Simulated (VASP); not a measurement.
A run of VASP 6.6.1:

POSCAR

```
BaF2
1.0
    0.0000000000      3.0042488586      3.1884275227
    3.0042488586      0.0000000000      3.1884275227
    3.0042488586      3.0042488586      0.0000000000
Ba F
1 2
Direct
    0.0000000000      0.0000000000      0.0000000000
    0.2500000000      0.2500000000      0.2500000000
    0.7500000000      0.7500000000      0.7500000000
```

Contents of INCAR.step1:

```
SYSTEM = BaF2
  PREC = Accurate
  ENCUT = 520
  ISMEAR = 0
  SIGMA = 0.01
  LREAL = .False.
  LASPH = .True.
  NELM = 100
  NBANDS = 19
  GGA = PE
  ALGO = Normal
  EDIFF = 1E-4
  LWAVE = .True.
  LCHARG = .False.
```

INCAR.step2

```
SYSTEM = BaF2
  PREC = Accurate
  ENCUT = 520
  EDIFF = 1E-6
  ISMEAR = 0
  SIGMA = 0.01
  LREAL = .False.
  LASPH = .True.
  NELM = 100
  ALGO = Normal
  ISIF = 2
  LWAVE = .False.
  LCHARG = .False.
  METAGGA = R2SCAN
  LMIXTAU = .True.
  NBANDS = 19
  ISTART = 1
```

Contents of KPOINTS:

```
Automatic mesh
0
Gamma
  8 8 8
  0 0 0
```

Potentials or basis: VASP PAW PBE potentials, release 64 (Ba_sv, F).

The run is started by

```sh
$ cat potpaw_PBE.64/Ba_sv/POTCAR potpaw_PBE.64/F/POTCAR > POTCAR
$ cp INCAR.step1 INCAR
$ mpirun -np 1 vasp_std > vasp.out
$ cp INCAR.step2 INCAR
$ mpirun -np 1 vasp_std > vasp.out
```

Hardware: 1 thread of AMD EPYC 7R13 Processor (Zen 3), on a shared host.

Task: Estimate the wall time of this run.

Result: Wall time 3.2 min on 1 thread of AMD EPYC 7R13 Processor (Zen 3), with other jobs on the host, peak memory 0.21 GiB. Counts: k points 59.
